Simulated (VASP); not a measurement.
A run of VASP 6.6.1 is set up as follows.

File INCAR:

```
PREC = Accurate
ENCUT = 520
EDIFF = 1E-6
ISMEAR = 0
SIGMA = 0.15
LREAL = F
LASPH = T
NELM = 100
ALGO = Fast
ISIF = 2
LWAVE = F
LCHARG = F
GGA = PS
NBANDS = 44
```

KPOINTS

```
regular mesh
0
Gamma
  12 12 12
```

The input POSCAR:

```
CoSn
1.0
    5.2197158240      0.0000000000      0.0000000000
   -2.6098579120      4.5204065041      0.0000000000
    0.0000000000      0.0000000000      4.1684718855
Co Sn
3 3
Direct
    0.0000000000      0.5000000000     -0.0020710889
    0.5000000000      0.5000000000     -0.0020710889
    0.5000000000      0.0000000000     -0.0020710889
    0.6666666667      0.3333333333      0.4979438371
    0.3333333333      0.6666666667      0.4979438371
    0.0000000000      0.0000000000      0.0071968819
```

Potentials or basis: VASP PAW PBE potentials, release 64 (Co, Sn_d).

The run is started by

```sh
$ cat potpaw_PBE.64/Co/POTCAR potpaw_PBE.64/Sn_d/POTCAR > POTCAR
$ mpirun -np 1 vasp_std > vasp.out
```

(1) Predict the largest force.

(2) Predict the pressure.

(3) Predict the band gap on the k mesh.

## Answers

(1) 0.151 eV/Å.

(2) 0.0 GPa.

(3) zero (an odd number of electrons rules out a gap without spin polarisation).

Caveat: the cell differs from its parent crystal (atoms displaced along a vibrational mode); the PAW data sets were made with another functional, which shifts forces and pressure a little; spin-orbit coupling is left out, which moves the levels of the heavy elements; the run has no spin polarisation.

Timing: the PBEsol single point behind this (6 atoms in its input) took 4.8 min of wall time on one MPI rank of AMD EPYC 9R45 (Zen 5). The host was shared with other jobs.
